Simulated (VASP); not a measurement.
A run of VASP 6.6.1 is set up as follows.

File INCAR:

```
  ALGO = Normal
  EDIFF = 1E-6
  ENCUT = 500
  GGA = PE
  GGA_COMPAT = False
  ISIF = 2
  ISMEAR = 1
  LASPH = True
  LCHARG = True
  LELF = True
  LREAL = False
  LVHAR = True
  LWAVE = False
  NBANDS = 13
  NELM = 120
  PREC = Accurate
  SIGMA = 0.1
```

KPOINTS

```
k-points
0
Gamma
  12 12 12
```

Contents of POSCAR:

```
W
1.0
   -1.5609593379      1.5609593379      1.5609593379
    1.5609593379     -1.5609593379      1.5609593379
    1.5609593379      1.5609593379     -1.5609593379
W
1
Direct
    0.0000000000      0.0000000000      0.0000000000
```

Potentials or basis: VASP PAW PBE potentials, release 64 (W_sv).

The run is started by

```bash
$ cat potpaw_PBE.64/W_sv/POTCAR > POTCAR
$ mpirun -np 1 vasp_std > vasp.out
```

(1) What does it give for the pressure?

(2) Estimate the band gap on the k mesh.

Results:

(1) 20.8 GPa.

(2) zero (bands 7 and 8 overlap by 6.77 eV).

Caveat: the cell stands under pressure; spin-orbit coupling is left out, which moves the levels of the heavy elements.

Cost: the PBE single point behind this took 16 s (wall time) on one MPI rank of Intel Xeon 8259CL. The host was shared, so the time is rough.
